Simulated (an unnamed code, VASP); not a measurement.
**C: VASP beside the unnamed code**

```
C
1.0
     2.12732   -1.22828    0.00000
     2.12732    1.22828    0.00000
    -1.37907    0.00000    3.50283
C
2
Direct
  0.16664 0.16664 0.99991
  0.83336 0.83336 0.00009
```

Alike in both runs: task single point; functional PBE; k mesh 8 × 8 × 5; occupations fermi-dirac, width 0.03 eV; no spin polarisation.

|  | VASP | unnamed code |
| --- | --- | --- |
| version | VASP 6.6.1 | unnamed code |
| potentials or method | VASP PAW PBE potentials, release 64 (C), cutoff 600 eV | all-electron LAPW, scalar-relativistic |

The unnamed code gave:

```
gap on the k mesh at the Fermi level (eV)                     : 1.73
least direct gap on the mesh (eV)                             : 1.73
pressure (GPa)                                                : 3.7
traceless stress, the component that is largest in VASP (GPa) : -1.71
rms of the force components (eV/Å)                            : 0.004
```

**Question.** Estimate VASP's values.

**Answer.** gap on the k mesh at the Fermi level (eV): 1.73; least direct gap on the mesh (eV): 1.73; pressure (GPa): 3.8; traceless stress, the component that is largest in VASP (GPa): -2.12; rms of the force components (eV/Å): 0.004.

Atom by atom the forces differ by 0.000 eV/Å (rms over components). The unnamed code ran all-electron here, and VASP with PAW potentials.

Cost of the runs:

|  | VASP | unnamed code |
| --- | --- | --- |
| wall time | not given | 30 s |
| run on | 1 core | 1 thread |
| processor | Intel Xeon 8259CL | Intel Xeon at 2.5 GHz (Skylake/Cascade Lake) |
| launch command | `mpirun -np 1 vasp_std > vasp.out` | `dft run input.yaml --threads 1 --pin off --max-ram 3072MiB --backend cpu --events-out ev --progress --plain --runs-dir out` |

Each time is that of a single run on a shared host, so it is rough. A run may also have computed things that aren't shown. The unnamed code was a development build. These times show the scale of the cost.
